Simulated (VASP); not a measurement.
# In3PN2 (P4mm) in VASP: single point with PBE

Aim: the single point of In3PN2 with PBE.

Program: VASP 6.6.1. These are calculated values, not measurements. Logs are shortened: lines on timing, memory, paths and dates and some standing lists are left out, and cuts for length are marked.

### 1 The cell of the first run

It takes space group P4mm (No. 99, tetragonal). The conventional cell has a = 3.065 Å, b = 3.065 Å, c = 11.248 Å, α = 90.00°, β = 90.00°, γ = 90.00°. In (site symmetry 4mm) has 4 N at 2.22 Å within 2.9 Å. In (site symmetry 4mm) has 1 N at 2.25 Å and 5 In at 3.03 to 3.07 Å within 3.1 Å. In (site symmetry 4mm) has 1 N at 2.37 Å and 1 P at 2.72 Å and 4 In at 3.07 Å within 3.1 Å. P (site symmetry 4mm) has 4 N at 2.20 Å and 1 In at 2.72 Å within 2.9 Å. Within 2.9 Å of N (site symmetry 4mm) lie 4 P at 2.20 Å and 1 In at 2.25 Å. N (site symmetry 4mm) has 5 In at 2.22 to 2.37 Å within 2.9 Å.

The cell was generated, and may not be a known phase.

### 2 Single point, PBE

INCAR

```
PREC = Accurate
ENCUT = 600
EDIFF = 1E-6
ISMEAR = 0
SIGMA = 0.15
LREAL = False
LASPH = True
NELM = 120
ALGO = Normal
ISIF = 2
LWAVE = False
LCHARG = True
GGA = PE
LELF = True
LVHAR = True
NBANDS = 36
GGA_COMPAT = False
```

KPOINTS

```
Automatic mesh
0
Gamma
  4 4 1
```

POSCAR

```
In3PN2
1.0
    3.0654225801      0.0000000000      0.0000000000
    0.0000000000      3.0654225801      0.0000000000
    0.0000000000      0.0000000000     11.2484002509
In P N
3 1 2
Direct
    0.0000000000      0.0000000000      0.5736952659
    0.0000000000      0.0000000000      0.3040051580
    0.5000000000      0.5000000000      0.8292227928
    0.5000000000      0.5000000000      0.0709622682
    0.0000000000      0.0000000000      0.1039141735
    0.5000000000      0.5000000000      0.6181993016
```

Potentials or basis: VASP PAW PBE potentials, release 64 (In_d, P, N).

On the command line:

```bash
$ cat potpaw_PBE.64/In_d/POTCAR potpaw_PBE.64/P/POTCAR potpaw_PBE.64/N/POTCAR > POTCAR
$ mpirun -np 1 vasp_std > vasp.out
```

OUTCAR:

```text
PREC = Accurate
   ENCUT = 600
   EDIFF = 1E-6
   ISMEAR = 0
   LREAL = False
   LASPH = True
   NELM = 120
   ISIF = 2
   GGA = PE

 ion  position               nearest neighbor table
   1  0.000  0.000  0.574-   6 2.22   6 2.22   6 2.22   6 2.22   2 3.03   3 3.60   3 3.60   3 3.60
                             3 3.60
   2  0.000  0.000  0.304-   5 2.25   1 3.03   4 3.40   4 3.40   4 3.40   4 3.40
   3  0.500  0.500  0.829-   6 2.37   4 2.72   1 3.60   1 3.60   1 3.60   1 3.60
   4  0.500  0.500  0.071-   5 2.20   5 2.20   5 2.20   5 2.20   3 2.72   2 3.40   2 3.40   2 3.40
                             2 3.40
   5  0.000  0.000  0.104-   4 2.20   4 2.20   4 2.20   4 2.20   2 2.25
   6  0.500  0.500  0.618-   1 2.22   1 2.22   1 2.22   1 2.22   3 2.37

  LATTYP: Found a simple tetragonal cell.
 ALAT       =     3.0654225801
 C/A-ratio  =     3.6694452256

  Lattice vectors:

 A1 = (   3.0654225801,   0.0000000000,   0.0000000000)
 A2 = (   0.0000000000,   3.0654225801,   0.0000000000)
 A3 = (   0.0000000000,   0.0000000000,  11.2484002509)

Analysis of symmetry for initial positions (statically):
=====================================================================
 Subroutine PRICEL returns:
 Original cell was already a primitive cell.

 Routine SETGRP: Setting up the symmetry group for a
 simple tetragonal supercell.

 Subroutine GETGRP returns: Found  8 space group operations
 (whereof  8 operations were pure point group operations)
 out of a pool of 16 trial point group operations.

The static configuration has the point symmetry C_4v.

Analysis of symmetry for dynamics (positions and initial velocities):
=====================================================================
 Subroutine PRICEL returns:
 Original cell was already a primitive cell.

 Routine SETGRP: Setting up the symmetry group for a
 simple tetragonal supercell.

 Subroutine GETGRP returns: Found  8 space group operations
 (whereof  8 operations were pure point group operations)
 out of a pool of 16 trial point group operations.

The dynamic configuration has the point symmetry C_4v.

 Subroutine INISYM returns: Found  8 space group operations
 (whereof  8 operations are pure point group operations),
 and found     1 'primitive' translations

----------------------------------------------------------------------------------------

                                     Primitive cell

  volume of cell :     105.6991

  direct lattice vectors                    reciprocal lattice vectors
     3.065422580  0.000000000  0.000000000     0.326219297  0.000000000  0.000000000
     0.000000000  3.065422580  0.000000000     0.000000000  0.326219297  0.000000000
     0.000000000  0.000000000 11.248400251     0.000000000  0.000000000  0.088901531

  length of vectors
     3.065422580  3.065422580 11.248400251     0.326219297  0.326219297  0.088901531

  position of ions in fractional coordinates (direct lattice)
     0.000000000  0.000000000  0.573695266
     0.000000000  0.000000000  0.304005158
     0.500000000  0.500000000  0.829222793
     0.500000000  0.500000000  0.070962268
     0.000000000  0.000000000  0.103914174
     0.500000000  0.500000000  0.618199302

  ion indices of the primitive-cell ions
   primitive index   ion index
                 1           1
                 2           2
                 3           3
                 4           4
                 5           5
                 6           6

----------------------------------------------------------------------------------------

 KPOINTS: Automatic mesh

Automatic generation of k-mesh.
 Grid dimensions read from file:
 generate k-points for:    4    4    1

 Generating k-lattice:

  Cartesian coordinates                     Fractional coordinates (reciprocal lattice)
     0.081554824  0.000000000  0.000000000     0.250000000  0.000000000  0.000000000
     0.000000000  0.081554824  0.000000000     0.000000000  0.250000000  0.000000000
     0.000000000  0.000000000  0.088901531     0.000000000  0.000000000  1.000000000

  Length of vectors
     0.081554824  0.081554824  0.088901531

  Shift w.r.t. Gamma in fractional coordinates (k-lattice)
     0.000000000  0.000000000  0.000000000

 Subroutine IBZKPT returns following result:
 ===========================================

 Found      6 irreducible k-points:

 Following reciprocal coordinates:
            Coordinates               Weight
  0.000000  0.000000  0.000000      1.000000
  0.250000  0.000000  0.000000      4.000000
  0.500000  0.000000  0.000000      2.000000
  0.250000  0.250000  0.000000      4.000000
  0.500000  0.250000  0.000000      4.000000
  0.500000  0.500000  0.000000      1.000000
   k-points           NKPTS =      6   k-points in BZ     NKDIM =      6   number of bands    NBANDS=     36
   number of dos      NEDOS =    301   number of ions     NIONS =      6
   total plane-waves  NPLWV =  51840
   dimension x,y,z NGX =    24 NGY =   24 NGZ =   90
   dimension x,y,z NGXF=    48 NGYF=   48 NGZF=  180
   ions per type =               3   1   2
   NGX,Y,Z   is equivalent  to a cutoff of  13.02, 13.02, 13.30 a.u.
   NGXF,Y,Z  is equivalent  to a cutoff of  26.03, 26.03, 26.60 a.u.
 SYSTEM =  unknown system
   PREC   = accura    normal or accurate (medium, high low for compatibility)
   ISTART =      0    job   : 0-new  1-cont  2-samecut
   ICHARG =      2    charge: 1-file 2-atom 10-const
   ISPIN  =      1    spin polarized calculation?
   LNONCOLLINEAR =      F non collinear calculations
   LSORBIT =      F    spin-orbit coupling
   LASPH  =      T    aspherical Exc in radial PAW
   ENCUT  =  600.0 eV  44.10 Ry    6.64 a.u.   6.12  6.12 22.47*2*pi/ulx,y,z
   NELM   =    120;   NELMIN=  2; NELMDL= -5     # of ELM steps
   EDIFF  = 0.1E-05   stopping-criterion for ELM
   LREAL  =      F    real-space projection
   EDIFFG = 0.1E-04   stopping-criterion for IOM
   NSW    =      0    number of steps for IOM
   IBRION =     -1    ionic relax: 0-MD 1-quasi-New 2-CG
   NFREE  =      0    steps in history (QN), initial steepest desc. (CG)
   ISIF   =      2    stress and relaxation
   ISYM   =      2    0-nonsym 1-usesym 2-fastsym
   POTIM  = 0.5000    time-step for ionic-motion
   TEBEG  =    0.0;   TEEND  =   0.0 temperature during run
   PSTRESS=    0.0 pullay stress
   NELECT =      54.0000    total number of electrons
   NUPDOWN=      -1.0000    fix difference up-down
   EMIN   =  10.00;   EMAX   =-10.00  energy-range for DOS
   EFERMI =   0.00;   METHOD = LEGACY
   ISMEAR =     0;   SIGMA  =   0.15  broadening in eV -4-tet -1-fermi 0-gaus
   EFERMI_NEDOS =   21; number of points for ismear=-14 and -15
   IALGO  =     38    algorithm
   IMIX   =      4    mixing-type and parameters
     AMIX     =   0.40;   BMIX     =  1.00
     AMIX_MAG =   1.60;   BMIX_MAG =  1.00
  volume/ion in A,a.u.               =      17.62       118.88
  Fermi-wavevector in a.u.,A,eV,Ry     =   1.308727  2.473135 23.303587  1.712765
  Thomas-Fermi vector in A             =   2.439374
   LORBIT       =      0    0 simple, 1 ext, 2 COOP (PROOUT), +10 PAW based schemes
   GGA     = PE    functional components
   LHFCALC =     F    Hartree Fock is set to
   AEXX    =    0.0000 exact exchange contribution
   IVDW    =     0    specifies the selected vdW correction
   LEPSILON=     F    determine dielectric tensor
   LRPA    =     F    only Hartree local field effects (RPA)
 non-spin polarized calculation
 Gauss-broadening in eV      SIGMA  =   0.15
  energy-cutoff  :      600.00
  volume of cell :      105.70
 maximum number of plane-waves:      3576
   NGX = 13   NGY = 13   NGZ = 45

 number of electron      53.9999976 magnetization

 Free energy of the ion-electron system (eV)
  ---------------------------------------------------
  ext. energy  EPLUGINS =         0.00000000
  ---------------------------------------------------
  free energy    TOTEN  =       -26.48942229 eV

  energy without entropy =      -26.47047231  energy(sigma->0) =      -26.47994730

 E-fermi :   7.6000     XC(G=0): -10.6536

 val. band max:        7.1636103699   @ k =   0.2500   0.0000   0.0000
 cond. band min:       7.6626057916   @ k =   0.5000   0.5000   0.0000
 fundamental gap:      0.4989954217
 Fermi energy:         7.6000330312

 k-point     1 :       0.0000    0.0000    0.0000
  band No.  band energies     occupation
      1      -9.3579      2.00000
      2      -8.8427      2.00000
      3      -7.4675      2.00000
      4      -7.3223      2.00000
      5      -7.2825      2.00000
      6      -7.1164      2.00000
[... 28 lines left out ...]
     35      15.6547      0.00000
     36      15.6547      0.00000

 k-point     2 :       0.2500    0.0000    0.0000
  band No.  band energies     occupation
      1      -8.7277      2.00000
      2      -8.3386      2.00000
      3      -7.3183      2.00000
      4      -7.2150      2.00000
      5      -7.1703      2.00000
      6      -7.0284      2.00000
[... 28 lines left out ...]
     35      15.1229      0.00000
     36      15.6879      0.00000

 k-point     3 :       0.5000    0.0000    0.0000
  band No.  band energies     occupation
      1      -7.8622      2.00000
      2      -7.8065      2.00000
      3      -7.3366      2.00000
      4      -7.1789      2.00000
      5      -7.1213      2.00000
      6      -7.0929      2.00000
[... 28 lines left out ...]
     35      14.7881      0.00000
     36      14.7927      0.00000

 k-point     4 :       0.2500    0.2500    0.0000
  band No.  band energies     occupation
      1      -8.3275      2.00000
      2      -8.2008      2.00000
      3      -7.1170      2.00000
      4      -7.0627      2.00000
      5      -7.0404      2.00000
      6      -7.0383      2.00000
[... 28 lines left out ...]
     35      12.8786      0.00000
     36      13.1827      0.00000

 k-point     5 :       0.5000    0.2500    0.0000
  band No.  band energies     occupation
      1      -8.4225      2.00000
      2      -7.6137      2.00000
      3      -7.2026      2.00000
      4      -7.1194      2.00000
      5      -7.0695      2.00000
      6      -7.0312      2.00000
[... 28 lines left out ...]
     35      13.5151      0.00000
     36      14.0386      0.00000

 k-point     6 :       0.5000    0.5000    0.0000
  band No.  band energies     occupation
      1      -8.8470      2.00000
      2      -7.3878      2.00000
      3      -7.2603      2.00000
      4      -7.1658      2.00000
      5      -7.1658      2.00000
      6      -7.1045      2.00000
[... 28 lines left out ...]
     35      12.0282      0.00000
     36      13.1982      0.00000

------------------------ aborting loop because EDIFF is reached ----------------------------------------

  FORCE on cell =-STRESS in cart. coord.  units (eV):
  Direction    XX          YY          ZZ          XY          YZ          ZX
  --------------------------------------------------------------------------------------
  -------------------------------------------------------------------------------------
  Total        0.0685862      0.0685862     -0.0931737      0.0000000     -0.0000000      0.0000000
  in kB        1.0396222      1.0396222     -1.4123178      0.0000000     -0.0000000      0.0000000
  external PRESSURE =       0.2223089 kB  Pullay stress =       0.0000000 kB

 VOLUME and BASIS-vectors are now :
 -----------------------------------------------------------------------------
  energy-cutoff  :      600.00
  volume of cell :      105.70
      direct lattice vectors                 reciprocal lattice vectors
     3.065422580  0.000000000  0.000000000     0.326219297  0.000000000  0.000000000
     0.000000000  3.065422580  0.000000000     0.000000000  0.326219297  0.000000000
     0.000000000  0.000000000 11.248400251     0.000000000  0.000000000  0.088901531

 POSITION                                       TOTAL-FORCE (eV/Angst)
 -----------------------------------------------------------------------------------
      0.00000      0.00000      6.45315         0.000000      0.000000     -0.067075
      0.00000      0.00000      3.41957         0.000000     -0.000000      0.031273
      1.53271      1.53271      9.32743        -0.000000     -0.000000      0.047669
      1.53271      1.53271      0.79821         0.000000     -0.000000      0.047037
      0.00000      0.00000      1.16887         0.000000     -0.000000     -0.068844
      1.53271      1.53271      6.95375         0.000000      0.000000      0.009940
 -----------------------------------------------------------------------------------
    total drift:                                0.000000     -0.000000     -0.000403

  FREE ENERGIE OF THE ION-ELECTRON SYSTEM (eV)
  ---------------------------------------------------
  free  energy   TOTEN  =       -26.4894222890 eV

  energy  without entropy=      -26.4704723060  energy(sigma->0) =      -26.47994730
```

It took 22 s on 1 thread of Intel Xeon 8481C, shared host; peak memory 0.23 GiB.

What came out:

```
Free energy            : -26.4894 eV
Pressure               : 0.0 GPa
Largest force          : 0.069 eV/Å
Band gap on the k mesh : zero (bands 27 and 28 overlap by 1.17 eV)
```

Forces on the atoms (eV/Å):
```
In   0.000  0.000 -0.067
In   0.000  0.000  0.031
In   0.000  0.000  0.048
P    0.000  0.000  0.047
N    0.000  0.000 -0.069
N    0.000  0.000  0.010
```

Stress tensor (GPa, compression positive):
```
 0.10  0.00  0.00
 0.00  0.10  0.00
 0.00  0.00 -0.14
```

Caveat: the k points lie up to 0.56 Å⁻¹ apart, too coarse for converged energies and pressures of a metal; spin-orbit coupling is left out, which moves the levels of the heavy elements.

The gap in the log of VASP goes by the Fermi energy; the results here count the filled bands.